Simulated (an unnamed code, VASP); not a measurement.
**One calculation of SnO, two programs**

```xyz
4
Lattice="3.7706 0.0000 0.0000 0.0000 3.7706 0.0000 0.0000 0.0000 4.5629" Properties=species:S:1:pos:R:3 pbc="T T T"
Sn    1.8853    0.0000    1.1556
Sn    0.0000    1.8853    3.4073
O     0.0000    0.0000    0.0000
O     1.8853    1.8853    0.0000
```

Alike in both runs: functional PBEsol; dispersion D3(BJ); k mesh 12 × 12 × 10; occupations gaussian, width 0.1 eV; no spin polarisation.

The unnamed code relaxed the structure, and its values are those at the end. VASP's run is a single point on that final structure, the one shown.

|  | VASP | unnamed code |
| --- | --- | --- |
| version | VASP 6.6.1 | unnamed code |
| potentials or method | VASP PAW PBE potentials, release 64 (Sn_d, O) | scalar-relativistic, plane waves, PAW |
| plane-wave cutoff (eV) | 520 | 420 |
| valence electrons in the cell | 40 | 40 |

|  | VASP | unnamed code | unnamed code less VASP |
| --- | --- | --- | --- |
| gap on the k mesh at the Fermi level (eV) | none | none | - |
| pressure (GPa) | 0.3 | 0.0 | -0.28 |
| rms of the force components (eV/Å) | 0.036 | 0.001 | -0.0348 |

VASP's potentials were made for PBE, not for PBEsol. A gap of «none» marks a metal or a gap that the smearing closes.

Time and hardware:

|  | unnamed code | VASP |
| --- | --- | --- |
| wall time | 153 s | not given |
| run on | 1 thread | 1 core |
| processor | Arm Neoverse V1 | Intel Xeon 6975P-C (Granite Rapids) |
| launch command | `dft run input.yaml --threads 1 --pin off --max-ram 2560MiB --backend cpu --events-out ev --progress --plain --runs-dir out` | `mpirun -np 1 vasp_std > vasp.out` |

Each time is that of a single run on a shared host, so it is rough. The unnamed code's time covers its whole relaxation, of 9 steps. The unnamed code was a development build. These times show the scale of the cost.
